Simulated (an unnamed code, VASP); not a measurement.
## One calculation of P, two programs

INCAR

```
PREC = Accurate
ENCUT = 600
EDIFF = 1E-6
ISMEAR = -1
SIGMA = 0.05
LREAL = F
LASPH = T
NELM = 80
ALGO = Fast
ISIF = 3
LWAVE = F
LCHARG = F
GGA = PE
IVDW = 12
IBRION = 2
NSW = 60
EDIFFG = -0.01
```

The input KPOINTS:

```
regular mesh
0
Gamma
  8 8 6
```

Contents of POSCAR:

```
P
1.0
    1.6477431241     -5.4650377251      0.0000000000
    1.6477431241      5.4650377251      0.0000000000
    0.0000000000      0.0000000000      4.5436355900
P
4
Direct
    0.9041431300      0.0958568700      0.5888151700
    0.0958568700      0.9041431300      0.4111848300
    0.5958568700      0.4041431300      0.0888151700
    0.4041431300      0.5958568700      0.9111848300
```

The input input.yaml:

```yaml
crystal:
  lattice:
    - [1.6477431241, -5.4650377251, 0.0]
    - [1.6477431241, 5.4650377251, 0.0]
    - [0.0, 0.0, 4.54363559]
  atoms:
    - { symbol: P, position: [0.90414313, 0.09585687, 0.58881517] }
    - { symbol: P, position: [0.09585687, 0.90414313, 0.41118483] }
    - { symbol: P, position: [0.59585687, 0.40414313, 0.08881517] }
    - { symbol: P, position: [0.40414313, 0.59585687, 0.91118483] }
hamiltonian:
  xc: pbe
  pseudopotentials: { kind: paw }
  dispersion: d3bj
kpoints:
  mp_grid: { grid: [8, 8, 6] }
scf:
  occupations: { method: fermi_dirac, width: 0.05 }
output:
  forces: true
  stress: true
  eigenvalues: true
  write_density: true
  write_potential: true
  elf: true
  volumetric_format: npy
relax:
  f_tol: 0.01
  max_steps: 40
  cell: { stress_tol: 0.05 }
```

Alike in both runs: task relaxation of cell and atoms; functional PBE; dispersion D3(BJ); k mesh 8 × 8 × 6; occupations fermi-dirac, width 0.05 eV; no spin polarisation.

|  | VASP | unnamed code |
| --- | --- | --- |
| version | VASP 6.6.1 | unnamed code |
| potentials or method | VASP PAW PBE potentials, release 64 (P) | unnamed-code PAW |
| plane-wave cutoff (eV) | 600 | 420 |
| valence electrons in the cell | 20 | 20 |

```csv
,VASP,unnamed code,unnamed code less VASP
"gap on the k mesh at the Fermi level, each at its own relaxed structure (eV)",none,none,-
relaxed volume (Å³/atom),17.62,17.57,-0.041
relaxed length of the cell vector where the two differ most in proportion (Å),4.178,4.163,-0.0147
```

A gap of «none» marks a metal or a gap that the smearing closes.

Noted on the unnamed code's run: the plane-wave basis is chosen anew once the cell has moved, so the energies of steps on either side of that aren't comparable.

Cost of the runs:

- unnamed code: 25 s of wall time on 2 threads of an Arm Neoverse V2, started by `dft run input.yaml --threads 2 --pin off --max-ram 5632MiB --backend cpu --events-out ev --progress --plain --runs-dir out`.

Each time is that of a single run on a shared host, so it is rough. The unnamed code's time covers its whole relaxation, of 8 steps. The unnamed code was a development build. These times show the scale of the cost.
